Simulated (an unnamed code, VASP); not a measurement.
**C: VASP beside the unnamed code**

```xyz
2
Lattice="1.2290 0.7096 3.2830 -1.2290 0.7096 3.2830 0.0000 -1.4192 3.2830" Properties=species:S:1:pos:R:3 pbc="T T T"
C     0.0000   -0.0400    1.6724
C     0.0000    0.0400    8.1765
```

Change from the starting cell: mode 4 frozen in at +0.032 Å and mode 6 at -0.040 Å (largest displacements).

Alike in both runs: task single point; functional PBEsol; dispersion D3(BJ); k mesh 15 × 15 × 15; occupations gaussian, width 0.05 eV; no spin polarisation.

```csv
,VASP,unnamed code
version,VASP 6.6.1,unnamed code
potentials or method,"VASP PAW PBE potentials, release 64 (C)","scalar-relativistic, plane waves, PAW"
plane-wave cutoff (eV),520,520
valence electrons in the cell,8,8
```

The unnamed code gave:

| Item | Value |
| --- | --- |
| gap on the k mesh at the Fermi level (eV) | 0.42 |
| least direct gap on the mesh (eV) | 0.46 |
| pressure (GPa) | 3.1 |
| traceless stress, the component that is largest in VASP (GPa) | 11.92 |
| rms of the force components (eV/Å) | 2.833 |

**Question.** Estimate VASP's values.

**Answer.** gap on the k mesh at the Fermi level (eV): 0.42; least direct gap on the mesh (eV): 0.46; pressure (GPa): 3.8; traceless stress, the component that is largest in VASP (GPa): 12.50; rms of the force components (eV/Å): 2.840.

VASP's potentials were made for PBE, not for PBEsol, and the unnamed code warns of the same on its side. Atom by atom the forces differ by 0.008 eV/Å (rms over components).

Run times:

|  | VASP | unnamed code |
| --- | --- | --- |
| wall time | not given | 8.6 s |
| run on | 1 core | 1 thread |
| processor | Intel Xeon 6975P-C (Granite Rapids) | AMD EPYC 7R43 (Zen 3) |
| launch command | `mpirun -np 1 vasp_std > vasp.out` | `dft run input.yaml --threads 1 --pin off --max-ram 2048MiB --backend cpu --events-out ev --progress --plain --runs-dir out` |

Each run was timed once on a shared host, so it is rough. A time includes anything else that the run computed. The unnamed code was a development build. These times show the scale of the cost.
